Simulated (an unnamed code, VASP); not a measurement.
# Na2SrO2 in VASP and in the unnamed code

File INCAR:

```
SYSTEM = Na2SrO2
PREC = Accurate ; ENCUT = 520
EDIFF = 1E-6 ; ISMEAR = 0
SIGMA = 0.1 ; LREAL = .False.
LASPH = .True. ; NELM = 80
ALGO = Normal ; ISIF = 2
LWAVE = .False. ; LCHARG = .False.
GGA = PE ; NBANDS = 47
```

The input KPOINTS:

```
Automatic mesh
0
Gamma
  4 2 2
  0 0 0
```

Contents of POSCAR:

```
Na2SrO2
1.0
   -1.8946179658      3.2815745777      0.0000000000
    0.0000000000      0.0000000000      6.2713570560
    5.6838538974      3.2815745777      0.0000000000
Na Sr O
4 2 4
Direct
    1.0000000000      0.6302770084      0.3333333333
    0.5000000000      0.6302770084      0.8333333333
    0.5000000000      0.3697229916      0.1666666667
    1.0000000000      0.3697229916      0.6666666667
    1.0000000000      1.0000000000      0.0000000000
    0.5000000000      1.0000000000      0.5000000000
    1.0000000000      0.2313745789      0.3333333333
    0.5000000000      0.2313745789      0.8333333333
    0.5000000000      0.7686254211      0.1666666667
    1.0000000000      0.7686254211      0.6666666667
```

Input for the unnamed code:

```yaml
crystal:
  lattice:
    - [-1.8946179658, 3.2815745777, 0.0]
    - [0.0, 0.0, 6.271357056]
    - [5.6838538974, 3.2815745777, 0.0]
  atoms:
    - { symbol: Na, position: [1.0, 0.6302770084, 0.3333333333] }
    - { symbol: Na, position: [0.5, 0.6302770084, 0.8333333333] }
    - { symbol: Na, position: [0.5, 0.3697229916, 0.1666666667] }
    - { symbol: Na, position: [1.0, 0.3697229916, 0.6666666667] }
    - { symbol: Sr, position: [1.0, 1.0, 0.0] }
    - { symbol: Sr, position: [0.5, 1.0, 0.5] }
    - { symbol: O, position: [1.0, 0.2313745789, 0.3333333333] }
    - { symbol: O, position: [0.5, 0.2313745789, 0.8333333333] }
    - { symbol: O, position: [0.5, 0.7686254211, 0.1666666667] }
    - { symbol: O, position: [1.0, 0.7686254211, 0.6666666667] }
basis:
  ecutwfc: 420
kpoints:
  mp_grid: { grid: [4, 2, 2] }
hamiltonian:
  xc: pbe
scf:
  occupations: { method: gaussian, width: 0.1 }
  lower_state_search: "off"
output:
  forces: true
  stress: true
  eigenvalues: true
```

Alike in both runs: task single point; functional PBE; k mesh 4 × 2 × 2; occupations gaussian, width 0.1 eV; no spin polarisation.

|  | VASP | unnamed code |
| --- | --- | --- |
| version | VASP 6.6.1 | unnamed code |
| potentials or method | VASP PAW PBE potentials, release 64 (Na_pv, Sr_sv, O), cutoff 520 eV | scalar-relativistic, plane waves, PAW |
| valence electrons in the cell | 72 | 80 |

The unnamed code gave:

| Quantity | Value |
| --- | --- |
| gap on the k mesh at the Fermi level (eV) | 2.62 |
| least direct gap on the mesh (eV) | 2.62 |
| pressure (GPa) | 0.0 |
| rms of the force components (eV/Å) | 0.003 |

**Question.** What did VASP give for the same quantities?

**Answer.** gap on the k mesh at the Fermi level (eV): 2.61; least direct gap on the mesh (eV): 2.61; pressure (GPa): 0.2; rms of the force components (eV/Å): 0.012.

Atom by atom the forces differ by 0.009 eV/Å (rms over components). VASP's potentials hold 72 valence electrons a cell and the unnamed code's 80, so a difference there can come from the potentials and not from the codes.

The k mesh is coarse, so the values compare programs but aren't converged.

Cost of the runs:

- unnamed code: 4.6 s of wall time on 1 thread of an Arm Neoverse V2, started by `dft run input.yaml --threads 1 --pin off --max-ram 2048MiB --backend cpu --events-out ev --progress --plain --runs-dir out`.

Each time is that of a single run on a shared host, so it is rough. A run may also have computed things that aren't shown. The unnamed code was a development build. These times show the scale of the cost.
